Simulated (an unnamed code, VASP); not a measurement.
# Two plane-wave programs on Li2MoN2

```xyz
5
Lattice="-1.3935 1.3935 5.1118 1.3935 -1.3935 5.1118 1.3935 1.3935 -5.1118" Properties=species:S:1:pos:R:3 pbc="T T T"
Li    1.3935    0.0000    2.5559
Li    0.0000    1.3935    2.5559
Mo    0.0000    0.0000    0.0000
N     0.0000    0.0000    6.2915
N     0.0000    0.0000    3.9321
```

Alike in both runs: functional PBE; k mesh 18 × 18 × 18; occupations gaussian, width 0.1 eV; no spin polarisation.

The unnamed code relaxed the structure, and its values are those at the end. VASP's run is a single point on that final structure, the one shown.

|  | VASP | unnamed code |
| --- | --- | --- |
| version | VASP 6.6.1 | unnamed code |
| potentials or method | VASP PAW PBE potentials, release 64 (Li_sv, Mo_sv, N) | scalar-relativistic, plane waves, PAW |
| plane-wave cutoff (eV) | 520 | 420 |
| valence electrons in the cell | 30 | 30 |

The unnamed code gave:

- gap on the k mesh at the Fermi level (eV): none
- rms of the force components (eV/Å): 0.001

Task: Estimate VASP's values.

Result: gap on the k mesh at the Fermi level (eV): none; rms of the force components (eV/Å): 0.011.

A gap of «none» marks a metal or a gap that the smearing closes. With one functional, cell and mesh, what is left measures potentials, basis and numerics.

Noted on VASP's run: the cutoff is under 1.25 times that of the potentials, so the pressure is a little rough.

How long it took:

- unnamed code: 68 s of wall time on 1 thread of an Arm Neoverse V2, started by `dft run input.yaml --threads 1 --pin off --max-ram 2560MiB --backend cpu --events-out ev --progress --plain --runs-dir out`.

Each time is that of a single run on a host shared with other jobs, which can slow it. The unnamed code's time covers its whole relaxation, of 4 steps. The unnamed code was a development build.
